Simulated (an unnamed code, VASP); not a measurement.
# Two plane-wave programs on TaN

```xyz
2
Lattice="0.0000 2.1874 2.2458 2.1874 0.0000 2.2458 2.1874 2.1874 0.0000" Properties=species:S:1:pos:R:3 pbc="T T T"
Ta    2.1874    2.1874    2.2458
N     0.0000    0.0000    0.0000
```

Change from the starting cell: engineering shear strain xz +0.0000, normal strain along z +0.0267.

Alike in both runs: task single point; functional PBEsol; k mesh 18 × 18 × 18; occupations gaussian, width 0.15 eV; no spin polarisation.

```csv
,VASP,unnamed code
version,VASP 6.6.1,unnamed code
potentials or method,"VASP PAW PBE potentials, release 64 (Ta_sv_GW, N)","scalar-relativistic, plane waves, PAW"
plane-wave cutoff (eV),700,520
valence electrons in the cell,18,18
```

|  | VASP | unnamed code | unnamed code less VASP |
| --- | --- | --- | --- |
| gap on the k mesh at the Fermi level (eV) | none | none | - |
| pressure (GPa) | -8.2 | -8.4 | -0.18 |
| traceless stress, the component that is largest in VASP (GPa) | -9.12 | -9.09 | +0.032 |

VASP's potentials were made for PBE, not for PBEsol, and the unnamed code warns of the same on its side. A gap of «none» marks a metal or a gap that the smearing closes.

Neither program's run includes spin-orbit coupling.

How long it took:

|  | VASP | unnamed code |
| --- | --- | --- |
| wall time | not given | 5.6 s |
| run on | 1 core | 1 thread |
| processor | Intel Xeon Platinum 8488C (Sapphire Rapids) | AMD EPYC 9R45 (Zen 5) |
| launch command | `mpirun -np 1 vasp_std > vasp.out` | `dft run input.yaml --threads 1 --pin off --max-ram 2048MiB --backend cpu --events-out ev --progress --plain --runs-dir out` |

Each run was timed once on a shared host, so it is rough. A run may also have computed things that aren't shown. The unnamed code was a development build.
